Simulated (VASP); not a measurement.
**MgZn2TeSe2: single point with PBE**

MgZn2TeSe2:

```
Mg Zn Te Se
1.0
     2.97212   -2.97414    0.00000
     2.97212    2.97414    0.00000
     0.00000    0.00000    8.67697
Mg Zn Te Se
1 2 1 2
Direct
  0.00000 0.00000 0.50000
  0.70466 0.70466 0.00000
  0.29534 0.29534 0.00000
  0.50000 0.50000 0.50000
  0.00000 0.00000 0.20050
  0.00000 0.00000 0.79950
```

The cell was generated, and may not be a known phase.

* Program: VASP 6.6.1
* Task: single point
* Functional: PBE
* Potentials or basis: VASP PAW PBE potentials, release 64 (Mg, Zn, Te, Se)
* Cutoff: 600 eV
* k mesh: 3 × 3 × 2
* Occupations: gaussian, width 0.15 eV
* Spin: no spin polarisation

```yaml
Pressure: 0.1 GPa
Largest_force: 0.038 eV/Å
Band_gap_on_the_k_mesh: zero (bands 22 and 23 overlap by 0.74 eV)
```

Forces on the atoms (eV/Å):
```
Mg   0.000  0.000  0.000
Zn   0.008  0.000  0.000
Zn  -0.008  0.000  0.000
Te   0.000  0.000  0.000
Se   0.000  0.000  0.038
Se   0.000  0.000 -0.038
```

Stress tensor (GPa, compression positive):
```
0.16 0.00 0.00
0.00 0.02 0.00
0.00 0.00 0.23
```

Levels at points of the mesh, in eV from the Fermi level:
```csv
k point,band 18,band 19,band 20,band 21,band 22,band 23,band 24,band 25,band 26,band 27
"(0.00, 0.00, 0.00)",-1.38,-1.08,-0.55,-0.50,-0.28,-0.02,2.51,2.61,4.37,4.56
"(0.00, 0.00, 0.50)",-1.53,-1.28,-0.80,-0.13,0.15,0.22,2.66,3.30,3.66,4.32
```

Wall time 72 s on 1 thread of Intel Xeon 8481C, with other jobs on the host, peak memory 0.31 GiB.

Caveat: the k points lie up to 0.50 Å⁻¹ apart, too coarse for converged energies and pressures of a metal; semilocal functionals underestimate gaps, and a narrow one can read as zero; spin-orbit coupling is left out, which moves the levels of the heavy elements.
